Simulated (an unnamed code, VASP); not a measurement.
Sc: VASP beside the unnamed code

File INCAR:

```
  ALGO = Fast
  EDIFF = 1E-7
  ENCUT = 520
  GGA = PS
  ISIF = 2
  ISMEAR = 0
  LASPH = True
  LCHARG = False
  LREAL = False
  LWAVE = False
  NBANDS = 12
  NELM = 80
  PREC = Accurate
  SIGMA = 0.15
```

The input KPOINTS:

```
k-points
0
Gamma
  18 18 18
```

The input POSCAR:

```
Sc
1.0
    0.0000000000      2.5259312500      2.2705000000
    2.5259312500      0.0000000000      2.2705000000
    2.5259312500      2.5259312500      0.0000000000
Sc
1
Direct
    0.0000000000      0.0000000000      0.0000000000
```

Input for the unnamed code:

```yaml
crystal:
  lattice:
    - [0.0, 2.52593125, 2.2705]
    - [2.52593125, 0.0, 2.2705]
    - [2.52593125, 2.52593125, 0.0]
  atoms:
    - { symbol: Sc, position: [0.0, 0.0, 0.0] }
basis:
  ecutwfc: 420
kpoints:
  mp_grid: { grid: [18, 18, 18] }
hamiltonian:
  xc: pbesol
scf:
  occupations: { method: gaussian, width: 0.15 }
output:
  forces: true
  stress: true
  eigenvalues: true
```

Change from the starting cell: strain +0.1125 x Voigt [1, 1, 0, 0, 0, 0], atoms carried along.

Alike in both runs: task single point; functional PBEsol; k mesh 18 × 18 × 18; occupations gaussian, width 0.15 eV; no spin polarisation.

|  | VASP | unnamed code |
| --- | --- | --- |
| version | VASP 6.6.1 | unnamed code |
| potentials or method | VASP PAW PBE potentials, release 64 (Sc_sv) | scalar-relativistic, plane waves, PAW |
| plane-wave cutoff (eV) | 520 | 420 |
| valence electrons in the cell | 11 | 11 |

```tsv
	VASP	unnamed code	unnamed code less VASP
gap on the k mesh at the Fermi level (eV)	none	none	-
pressure (GPa)	-7.9	-7.9	+0.01
traceless stress, the component that is largest in VASP (GPa)	1.22	1.22	-0.003
```

VASP's potentials were made for PBE, not for PBEsol. A gap of «none» marks a metal or a gap that the smearing closes. With one functional, cell and mesh, what is left measures potentials, basis and numerics.

How long it took:

|  | VASP | unnamed code |
| --- | --- | --- |
| wall time | not given | 5.2 s |
| run on | 1 core | 1 thread |
| processor | Intel Xeon 6975P-C (Granite Rapids) | Arm Neoverse V2 |
| launch command | `mpirun -np 1 vasp_std > vasp.out` | `dft run input.yaml --threads 1 --pin off --max-ram 2560MiB --backend cpu --events-out ev --progress --plain --runs-dir out` |

Each time is that of a single run on a shared host, so it is rough. A run may also have computed things that aren't shown. The unnamed code was a development build.
